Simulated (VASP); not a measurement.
Set up this calculation in VASP 6.6.1, as the native input.

| Item | Value |
| --- | --- |
| Task | single point |
| Functional | PBE |
| Potentials or basis | VASP PAW PBE potentials, release 64 (Cu_sv_GW, O) |
| Cutoff | 610 eV |
| k mesh | 9 × 9 × 5 |
| Occupations | fermi-dirac, width 0.05 eV |
| Spin | no spin polarisation |
| Hubbard terms | Cu d U = 1.0 eV |
| Dipole correction | no |
| k mesh for the DOS | 14 × 14 × 8 |
| Occupations for the DOS | tetrahedron |
| Further INCAR settings | ALGO = Normal; EDIFF = 1e-06 |

CuO:

```xyz
4
Lattice="1.9910 -2.1536 0.0000 1.9910 2.1536 0.0000 0.0000 0.0000 5.1559" Properties=species:S:1:pos:R:3 pbc="T T T"
Cu    0.9955   -1.0768    0.0000
Cu    0.9955    1.0768    2.5780
O     1.9910    0.0000    1.2890
O     1.9910    0.0000    3.8669
```

One way to write it, as run:

POSCAR

```
CuO
1.0
    1.9909680000     -2.1535500000      0.0000000000
    1.9909680000      2.1535500000      0.0000000000
    0.0000000000      0.0000000000      5.1559280000
Cu O
2 2
Direct
    0.5000000000      0.0000000000      0.0000000000
    0.0000000000      0.5000000000      0.5000000000
    0.5000000000      0.5000000000      0.2500000000
    0.5000000000      0.5000000000      0.7500000000
```

INCAR.step1

```
SYSTEM = CuO
ALGO = Normal ; EDIFF = 1E-6
ENCUT = 610 ; GGA = PE
GGA_COMPAT = .FALSE. ; ISIF = 2
ISMEAR = -1 ; LASPH = .TRUE.
LCHARG = .TRUE. ; LDAU = .TRUE.
LDAUJ = 0 0 ; LDAUL = 2 -1
LDAUPRINT = 1 ; LDAUTYPE = 2
LDAUU = 1 0 ; LMAXMIX = 4
LORBIT = 11 ; LREAL = .FALSE.
LWAVE = .FALSE. ; NBANDS = 33
NEDOS = 2001 ; NELM = 200
PREC = Accurate ; SIGMA = 0.05
```

KPOINTS.step1

```
k-points
0
G
  9 9 5
  0 0 0
```

INCAR.step2

```
SYSTEM = CuO
ALGO = Normal ; EDIFF = 1E-6
ENCUT = 610 ; GGA = PE
GGA_COMPAT = .FALSE. ; ICHARG = 11
ISIF = 2 ; ISMEAR = -5
LASPH = .TRUE. ; LCHARG = .FALSE.
LDAU = .TRUE. ; LDAUJ = 0 0
LDAUL = 2 -1 ; LDAUPRINT = 1
LDAUTYPE = 2 ; LDAUU = 1 0
LMAXMIX = 4 ; LORBIT = 11
LREAL = .FALSE. ; LWAVE = .FALSE.
NEDOS = 2001 ; NELM = 200
PREC = Accurate ; SIGMA = 0.05
```

KPOINTS.step2

```
k-points
0
G
  14 14 8
  0 0 0
```

Potentials or basis: VASP PAW PBE potentials, release 64 (Cu_sv_GW, O).

Command:

```bash
$ cat potpaw_PBE.64/Cu_sv_GW/POTCAR potpaw_PBE.64/O/POTCAR > POTCAR
$ cp INCAR.step1 INCAR
$ cp KPOINTS.step1 KPOINTS
$ mpirun -np 1 vasp_std > vasp.out
$ cp INCAR.step2 INCAR
$ cp KPOINTS.step2 KPOINTS
$ mpirun -np 1 vasp_std > vasp.out
```

It gave:

```yaml
Valence_electrons_inside_the_program's_atomic_spheres: Cu 17.53; O 4.95
```

Caveat: U without spin polarisation on a metal has little footing.

Wall time 6.4 min on 1 thread of Intel(R) Xeon(R) Platinum 8488C (Sapphire Rapids), with other jobs on the host, peak memory 0.53 GiB.
